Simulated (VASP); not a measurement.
Here is a VASP 6.6.1 calculation.

File INCAR:

```
SYSTEM = Si12CN14
ALGO     = Normal         ! electronic algorithm
EDIFF    = 1E-6           ! SCF threshold, eV
ENCUT    = 520            ! plane-wave cutoff, eV
GGA      = PE             ! functional
GGA_COMPAT= .False.      
ISIF     = 2              ! what is computed and relaxed
ISMEAR   = 0              ! smearing method
LASPH    = .True.         ! aspherical terms in the spheres
LCHARG   = .False.        ! write CHGCAR
LREAL    = .False.        ! projectors in reciprocal space
LWAVE    = .False.        ! write WAVECAR
NBANDS   = 80             ! bands
NELECT   = 124.0        
NELM     = 120            ! most SCF steps
PREC     = Accurate       ! precision mode
SIGMA    = 0.02           ! smearing width, eV
```

Contents of KPOINTS:

```
k-points
0
Gamma
  2 2 2
  0 0 0
```

The input POSCAR:

```
Si12CN14
1.0
    7.5585000000      0.0000000000      0.0000000000
   -3.7792500000      6.5458530000      0.0000000000
    0.0000000000      0.0000000000      5.7710000000
Si N C
12 14 1
Direct
    0.1635677491      0.7625832722      0.1121779588
    0.3686987404      0.1344633007      0.4162685843
    0.2486674702      0.4115660709      0.1285200139
    0.8376057879      0.2389250110      0.3764098077
    0.6038670337      0.8276091748      0.1255908855
    0.7383111971      0.5596830543      0.3700528505
    0.1455003142      0.8185579481      0.5958514989
    0.4066574393      0.1628035338      0.8603933460
    0.2535919839      0.4464102692      0.6270732975
    0.8445421989      0.2389583145      0.8785572691
    0.6082504738      0.8423679847      0.6249374458
    0.7513311231      0.5784558559      0.8739327673
    0.3185376674      0.0251004720      0.1263527985
    0.3049266773      0.3333408190      0.3859630913
    0.9863272664      0.3164669295      0.1280469589
    0.7186569890      0.9751341804      0.3685162017
    0.6665019678      0.6373042597      0.1234643909
   -0.0009323665      0.6699870895      0.3518549645
    0.3384247990      0.6730200021      0.1228317449
    0.6463300472      0.3003399251      0.3858088719
    0.3054612860      0.3347003057      0.8717757754
    0.9834745906      0.3168699328      0.6264226304
    0.7198016803      0.9757240195      0.8820778028
    0.6760529989      0.6487227868      0.6209079882
    0.0126346356      0.7109444713      0.8636333391
    0.6728018571      0.3243071606      0.8903008144
    0.3514048631     -0.2324311285      0.6305711315
```

Potentials or basis: VASP PAW PBE potentials, release 64 (Si, N, C).

Run with:

```bash
$ cat potpaw_PBE.64/Si/POTCAR potpaw_PBE.64/N/POTCAR potpaw_PBE.64/C/POTCAR > POTCAR
$ mpirun -np 1 vasp_std > vasp.out
```

Q: What does it give for the largest force?

A: 3.572 eV/Å.

Forces on the atoms (eV/Å):
```
Si  -0.001  0.092 -0.035
Si  -0.293  0.248 -0.010
Si  -0.079  0.114  0.054
Si   0.015  0.077  0.007
Si  -0.099  0.013 -0.002
Si  -0.035  0.038 -0.011
Si   0.943 -0.305 -0.144
Si  -0.206  0.442  0.097
Si  -0.346  0.735  0.122
Si  -0.008  0.092  0.011
Si   0.185  0.029 -0.056
Si   0.036  0.166 -0.010
N   -0.022  0.123  0.018
N   -0.166  0.225  0.187
N   -0.015  0.028  0.011
N   -0.090  0.132  0.015
N   -0.018  0.105 -0.013
N   -0.107  0.073 -0.090
N   -0.053  0.053  0.105
N   -0.073 -0.039  0.075
N   -0.168  0.302  0.004
N   -0.052  0.088  0.011
N   -0.203  0.096 -0.066
N   -0.027  0.009 -0.018
N   -0.011  0.337 -0.127
N    0.028  0.181  0.112
C    0.866 -3.457 -0.247
```

Caveat: the k points lie up to 0.54 Å⁻¹ apart; the cell carries a net charge on a neutralising background, which shifts energy and pressure.

Cost: the PBE single point behind this (27 atoms in its input) took 5.5 min (wall time) on one MPI rank of AMD EPYC 7R43 (Zen 3). The host was shared with other jobs.
